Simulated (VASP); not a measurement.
# Sc (I4/mmm) in VASP: further runs

Runs on Sc. Level: PBEsol. Tasks: single point.

Program: VASP 6.6.1. These are calculated values, not measurements. Logs are shortened: lines on timing, memory, paths and dates and some standing lists are left out, and cuts for length are marked.

### 1 The cell of the first run

Symmetry: I4/mmm, No. 139, tetragonal system. The conventional cell has a = 3.115 Å, b = 3.115 Å, c = 4.677 Å, α = 90.00°, β = 90.00°, γ = 90.00°. Within 4.1 Å of Sc (site symmetry 4/mmm) lie 12 Sc at 3.11 to 3.21 Å.

### 2 Single point, PBEsol (strain -0.030 along x and y, +0.030 along z)

INCAR

```
SYSTEM = Sc
ALGO = Normal
EDIFF = 1E-6
ENCUT = 520
GGA = PS
ISIF = 2
ISMEAR = 0
LASPH = .True.
LCHARG = .False.
LREAL = .False.
LWAVE = .False.
NBANDS = 12
NELM = 100
PREC = Accurate
SIGMA = 0.15
```

KPOINTS

```
k-points
0
Gamma
  18 18 18
  0 0 0
```

POSCAR

```
Sc
1.0
    0.0000000000      2.2023850000      2.3386150000
    2.2023850000      0.0000000000      2.3386150000
    2.2023850000      2.2023850000      0.0000000000
Sc
1
Direct
    0.0000000000      0.0000000000      0.0000000000
```

Potentials or basis: VASP PAW PBE potentials, release 64 (Sc_sv).

Started as:

```sh
$ cat potpaw_PBE.64/Sc_sv/POTCAR > POTCAR
$ mpirun -np 1 vasp_std > vasp.out
```

OUTCAR:

```text
SYSTEM = Sc
   EDIFF = 1E-6
   ENCUT = 520
   GGA = PS
   ISIF = 2
   ISMEAR = 0
   LASPH = .True.
   LREAL = .False.
   NELM = 100
   PREC = Accurate

 ion  position               nearest neighbor table
   1  0.000  0.000  0.000-

  LATTYP: Found a body centered tetragonal cell.
 ALAT       =     3.1146427366
 C/A-ratio  =     1.5016906899

  Lattice vectors:

 A1 = (  -2.2023850000,   0.0000000000,   2.3386150000)
 A2 = (   2.2023850000,   0.0000000000,   2.3386150000)
 A3 = (   0.0000000000,   2.2023850000,  -2.3386150000)

Analysis of symmetry for initial positions (statically):
=====================================================================
 Subroutine PRICEL returns:
 Original cell was already a primitive cell.

 Routine SETGRP: Setting up the symmetry group for a
 body centered tetragonal supercell.

 Subroutine GETGRP returns: Found 16 space group operations
 (whereof 16 operations were pure point group operations)
 out of a pool of 16 trial point group operations.

The static configuration has the point symmetry D_4h.

Analysis of symmetry for dynamics (positions and initial velocities):
=====================================================================
 Subroutine PRICEL returns:
 Original cell was already a primitive cell.

 Routine SETGRP: Setting up the symmetry group for a
 body centered tetragonal supercell.

 Subroutine GETGRP returns: Found 16 space group operations
 (whereof 16 operations were pure point group operations)
 out of a pool of 16 trial point group operations.

The dynamic configuration has the point symmetry D_4h.

 Subroutine INISYM returns: Found 16 space group operations
 (whereof 16 operations are pure point group operations),
 and found     1 'primitive' translations

----------------------------------------------------------------------------------------

                                     Primitive cell

  volume of cell :      22.6869

  direct lattice vectors                    reciprocal lattice vectors
     0.000000000  2.202385000  2.338615000    -0.227026610  0.227026610  0.213801759
     2.202385000  0.000000000  2.338615000     0.227026610 -0.227026610  0.213801759
     2.202385000  2.202385000  0.000000000     0.227026610  0.227026610 -0.213801759

  length of vectors
     3.212416506  3.212416506  3.114642737     0.385737417  0.385737417  0.385737417

  position of ions in fractional coordinates (direct lattice)
     0.000000000  0.000000000  0.000000000

  ion indices of the primitive-cell ions
   primitive index   ion index
                 1           1

----------------------------------------------------------------------------------------

 KPOINTS: k-points

Automatic generation of k-mesh.
 Grid dimensions read from file:
 generate k-points for:   18   18   18

 Generating k-lattice:

  Cartesian coordinates                     Fractional coordinates (reciprocal lattice)
    -0.012612589  0.012612589  0.011877875     0.055555556 -0.000000000  0.000000000
     0.012612589 -0.012612589  0.011877875    -0.000000000  0.055555556  0.000000000
     0.012612589  0.012612589 -0.011877875     0.000000000  0.000000000  0.055555556

  Length of vectors
     0.021429857  0.021429857  0.021429857

  Shift w.r.t. Gamma in fractional coordinates (k-lattice)
     0.000000000  0.000000000  0.000000000

 Subroutine IBZKPT returns following result:
 ===========================================

 Found    480 irreducible k-points:

 Following reciprocal coordinates:
            Coordinates               Weight
  0.000000  0.000000  0.000000      1.000000
  0.055556 -0.000000  0.000000      8.000000
  0.111111 -0.000000  0.000000      8.000000
  0.166667 -0.000000  0.000000      8.000000
  0.222222 -0.000000  0.000000      8.000000
  0.277778  0.000000  0.000000      8.000000
[... 16 lines left out ...]
 -0.277778  0.055556  0.000000      8.000000
 -0.222222  0.055556  0.000000      8.000000
 [... further k-points ...]
   k-points           NKPTS =    480   k-points in BZ     NKDIM =    480   number of bands    NBANDS=     12
   number of dos      NEDOS =    301   number of ions     NIONS =      1
   total plane-waves  NPLWV =  13824
   dimension x,y,z NGX =    24 NGY =   24 NGZ =   24
   dimension x,y,z NGXF=    48 NGYF=   48 NGZF=   48
   ions per type =               1
   NGX,Y,Z   is equivalent  to a cutoff of  12.42, 12.42, 12.81 a.u.
   NGXF,Y,Z  is equivalent  to a cutoff of  24.84, 24.84, 25.62 a.u.
 SYSTEM =  Sc
   PREC   = accura    normal or accurate (medium, high low for compatibility)
   ISTART =      0    job   : 0-new  1-cont  2-samecut
   ICHARG =      2    charge: 1-file 2-atom 10-const
   ISPIN  =      1    spin polarized calculation?
   LNONCOLLINEAR =      F non collinear calculations
   LSORBIT =      F    spin-orbit coupling
   LASPH  =      T    aspherical Exc in radial PAW
   ENCUT  =  520.0 eV  38.22 Ry    6.18 a.u.   5.97  5.97  5.79*2*pi/ulx,y,z
   NELM   =    100;   NELMIN=  2; NELMDL= -5     # of ELM steps
   EDIFF  = 0.1E-05   stopping-criterion for ELM
   LREAL  =      F    real-space projection
   EDIFFG = 0.1E-04   stopping-criterion for IOM
   NSW    =      0    number of steps for IOM
   IBRION =     -1    ionic relax: 0-MD 1-quasi-New 2-CG
   NFREE  =      0    steps in history (QN), initial steepest desc. (CG)
   ISIF   =      2    stress and relaxation
   ISYM   =      2    0-nonsym 1-usesym 2-fastsym
   POTIM  = 0.5000    time-step for ionic-motion
   TEBEG  =    0.0;   TEEND  =   0.0 temperature during run
   PSTRESS=    0.0 pullay stress
   NELECT =      11.0000    total number of electrons
   NUPDOWN=      -1.0000    fix difference up-down
   EMIN   =  10.00;   EMAX   =-10.00  energy-range for DOS
   EFERMI =   0.00;   METHOD = LEGACY
   ISMEAR =     0;   SIGMA  =   0.15  broadening in eV -4-tet -1-fermi 0-gaus
   EFERMI_NEDOS =   21; number of points for ismear=-14 and -15
   IALGO  =     38    algorithm
   IMIX   =      4    mixing-type and parameters
     AMIX     =   0.40;   BMIX     =  1.00
     AMIX_MAG =   1.60;   BMIX_MAG =  1.00
  volume/ion in A,a.u.               =      22.69       153.10
  Fermi-wavevector in a.u.,A,eV,Ry     =   1.286118  2.430410 22.505374  1.654098
  Thomas-Fermi vector in A             =   2.418211
   LORBIT       =      0    0 simple, 1 ext, 2 COOP (PROOUT), +10 PAW based schemes
   GGA     = PS    functional components
   LHFCALC =     F    Hartree Fock is set to
   AEXX    =    0.0000 exact exchange contribution
   IVDW    =     0    specifies the selected vdW correction
   LEPSILON=     F    determine dielectric tensor
   LRPA    =     F    only Hartree local field effects (RPA)
 non-spin polarized calculation
 Gauss-broadening in eV      SIGMA  =   0.15
  energy-cutoff  :      520.00
  volume of cell :       22.69
 maximum number of plane-waves:       636
   NGX = 11   NGY = 11   NGZ = 11

 number of electron      11.0000002 magnetization

 Free energy of the ion-electron system (eV)
  ---------------------------------------------------
  ext. energy  EPLUGINS =         0.00000000
  ---------------------------------------------------
  free energy    TOTEN  =        -6.55719878 eV

  energy without entropy =       -6.53739860  energy(sigma->0) =       -6.54729869

 E-fermi :   4.1349     XC(G=0): -10.3307

 val. band max:        4.1338946050   @ k =  -0.2778   0.1667   0.3889
 cond. band min:       4.1374277662   @ k =  -0.2778   0.1111   0.2778
 fundamental gap:      0.0035331613
 Fermi energy:         4.1348566725

 k-point     1 :       0.0000    0.0000    0.0000
  band No.  band energies     occupation
      1     -44.8741      2.00000
      2     -23.3209      2.00000
      3     -23.3209      2.00000
      4     -23.3203      2.00000
      5      -1.2148      2.00000
      6       5.5387      0.00000
      7       5.9813      0.00000
      8       5.9813      0.00000
      9       7.0799      0.00000
     10       7.6081      0.00000
     11      17.1650      0.00000
     12      20.0953      0.00000

 k-point     2 :       0.0556   -0.0000    0.0000
  band No.  band energies     occupation
      1     -44.8715      2.00000
      2     -23.3375      2.00000
      3     -23.3231      2.00000
      4     -23.3223      2.00000
      5      -1.1297      2.00000
      6       5.5424      0.00000
      7       5.9427      0.00000
      8       6.0147      0.00000
      9       7.0630      0.00000
     10       7.5773      0.00000
     11      17.2569      0.00000
     12      19.8517      0.00000

 k-point     3 :       0.1111   -0.0000    0.0000
  band No.  band energies     occupation
      1     -44.8640      2.00000
      2     -23.3856      2.00000
      3     -23.3309      2.00000
      4     -23.3264      2.00000
      5      -0.8794      2.00000
      6       5.4913      0.00000
      7       5.8879      0.00000
      8       6.1042      0.00000
      9       7.0346      0.00000
     10       7.5003      0.00000
     11      17.4456      0.00000
     12      18.8294      0.00000
[... 286 lines left out ...]
 k-point    23 :      -0.2778    0.0556    0.0000
  band No.  band energies     occupation
      1     -44.8157      2.00000
      2     -23.6795      2.00000
      3     -23.3909      2.00000
      4     -23.3460      2.00000
      5       0.9465      2.00000
      6       4.6648      0.00000
      7       5.7136      0.00000
      8       6.2461      0.00000
      9       7.4486      0.00000
     10       7.8338      0.00000
     11      14.2874      0.00000
     12      17.2987      0.00000

 k-point    24 :      -0.2222    0.0556    0.0000
  band No.  band energies     occupation
      1     -44.8304      2.00000
      2     -23.5913      2.00000
      3     -23.3747      2.00000
      4     -23.3375      2.00000
      5       0.3321      2.00000
      6       4.9088      0.00000
      7       5.8109      0.00000
      8       6.3238      0.00000
      9       7.2497      0.00000
     10       7.5158      0.00000
     11      15.5070      0.00000
     12      17.6739      0.00000

 [... further k-points ...]
[... 5 lines left out ...]
  --------------------------------------------------------------------------------------
  -------------------------------------------------------------------------------------
  Total        0.4172594      0.4172594      0.1307864      0.0000000      0.0000000      0.0000000
  in kB       29.4673790     29.4673790      9.2362973      0.0000000      0.0000000      0.0000000
  external PRESSURE =      22.7236851 kB  Pullay stress =       0.0000000 kB

 VOLUME and BASIS-vectors are now :
 -----------------------------------------------------------------------------
  energy-cutoff  :      520.00
  volume of cell :       22.69
      direct lattice vectors                 reciprocal lattice vectors
     0.000000000  2.202385000  2.338615000    -0.227026610  0.227026610  0.213801759
     2.202385000  0.000000000  2.338615000     0.227026610 -0.227026610  0.213801759
     2.202385000  2.202385000  0.000000000     0.227026610  0.227026610 -0.213801759

 POSITION                                       TOTAL-FORCE (eV/Angst)
 -----------------------------------------------------------------------------------
      0.00000      0.00000      0.00000        -0.000000      0.000000      0.000000
 -----------------------------------------------------------------------------------
    total drift:                                0.000000      0.000000     -0.000000

  FREE ENERGIE OF THE ION-ELECTRON SYSTEM (eV)
  ---------------------------------------------------
  free  energy   TOTEN  =        -6.5571987846 eV

  energy  without entropy=       -6.5373985986  energy(sigma->0) =       -6.54729869
```

Run time: 30 s. Hardware: 1 thread of Intel Xeon 6975P-C (Granite Rapids), shared host; peak memory 0.24 GiB.

What came out:

```
Free energy            : -6.5572 eV
Pressure               : 2.3 GPa
Band gap on the k mesh : zero (an odd number of electrons rules out a gap without spin polarisation)
```

Levels at points of the mesh, in eV from the Fermi level:
| k point | band 1 | band 2 | band 3 | band 4 | band 5 | band 6 | band 7 | band 8 | band 9 | band 10 |
| --- | --- | --- | --- | --- | --- | --- | --- | --- | --- | --- |
| (0.00, 0.00, 0.00) | -49.01 | -27.46 | -27.46 | -27.46 | -5.35 | 1.40 | 1.85 | 1.85 | 2.95 | 3.47 |
| (0.50, 0.00, 0.00) | -48.92 | -27.99 | -27.54 | -27.50 | -1.88 | 0.42 | 1.33 | 1.80 | 4.14 | 4.33 |
| (0.50, 0.50, 0.00) | -48.91 | -27.94 | -27.61 | -27.61 | -1.76 | -0.67 | 1.64 | 4.26 | 4.49 | 4.49 |
| (0.50, 0.00, 0.50) | -48.89 | -27.96 | -27.70 | -27.62 | -1.69 | -0.78 | 2.54 | 4.19 | 4.33 | 4.68 |

Caveat: the cell differs from its parent crystal (strain -0.030 along x and y, +0.030 along z); the PAW data sets were made with another functional, which shifts forces and pressure a little.

[end of part 1 of 2]
